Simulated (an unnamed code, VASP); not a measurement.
Two plane-wave programs on Ti2H

The input INCAR:

```
PREC = Accurate
ENCUT = 520
EDIFF = 1E-6
ISMEAR = 0
SIGMA = 0.1
LREAL = F
LASPH = T
NELM = 80
ALGO = Normal
ISIF = 2
LWAVE = F
LCHARG = T
GGA = PE
LELF = T
LVHAR = T
NBANDS = 20
```

The input KPOINTS:

```
Automatic mesh
0
Gamma
  6 6 6
```

POSCAR

```
Ti2H
1.0
    3.9459179900      0.0000000000      0.0000000000
   -1.9729589900      3.4172652200      0.0000000000
    0.0000000000      0.0000000000      2.5722448400
Ti H
2 1
Direct
    0.3333333300      0.6666666700      0.4424764100
    0.6666666700      0.3333333300      0.5575235900
    0.0000000000      0.0000000000      0.5000000000
```

Input for the unnamed code:

```yaml
crystal:
  lattice:
    - [3.94591799, 0.0, 0.0]
    - [-1.97295899, 3.41726522, 0.0]
    - [0.0, 0.0, 2.57224484]
  atoms:
    - { symbol: Ti, position: [0.33333333, 0.66666667, 0.44247641] }
    - { symbol: Ti, position: [0.66666667, 0.33333333, 0.55752359] }
    - { symbol: H, position: [0.0, 0.0, 0.5] }
basis:
  ecutwfc: 420
kpoints:
  mp_grid: { grid: [6, 6, 6] }
hamiltonian:
  xc: pbe
scf:
  occupations: { method: gaussian, width: 0.1 }
  lower_state_search: "off"
output:
  forces: true
  stress: true
  eigenvalues: true
```

Alike in both runs: task single point; functional PBE; k mesh 6 × 6 × 6; occupations gaussian, width 0.1 eV; no spin polarisation.

```csv
,VASP,unnamed code
version,VASP 6.6.1,unnamed code
potentials or method,"VASP PAW PBE potentials, release 64 (Ti_sv, H), cutoff 520 eV","scalar-relativistic, plane waves, PAW"
valence electrons in the cell,25,25
```

```csv
,VASP,unnamed code,unnamed code less VASP
gap on the k mesh at the Fermi level (eV),none,none,-
pressure (GPa),20.3,20.1,-0.14
"traceless stress, the component that is largest in VASP (GPa)",-4.47,-3.62,+0.844
rms of the force components (eV/Å),0.575,0.567,-0.0072
```

Atom by atom the forces differ by 0.007 eV/Å (rms over components). A gap of «none» marks a metal or a gap that the smearing closes.

The k mesh is coarse, so the values compare programs but aren't converged.

Time and hardware:

|  | unnamed code | VASP |
| --- | --- | --- |
| wall time | 2.6 s | not given |
| run on | 1 thread | 1 core |
| processor | AMD EPYC (Zen 3) | AMD EPYC 7R43 (Zen 3) |
| launch command | `dft run input.yaml --threads 1 --pin off --max-ram 2560MiB --backend cpu --events-out ev --progress --plain --runs-dir out` | `mpirun -np 1 vasp_std > vasp.out` |

Each run was timed once on a host shared with other jobs, which can slow it. A run may also have computed things that aren't shown. The unnamed code was a development build. These times show the scale of the cost.
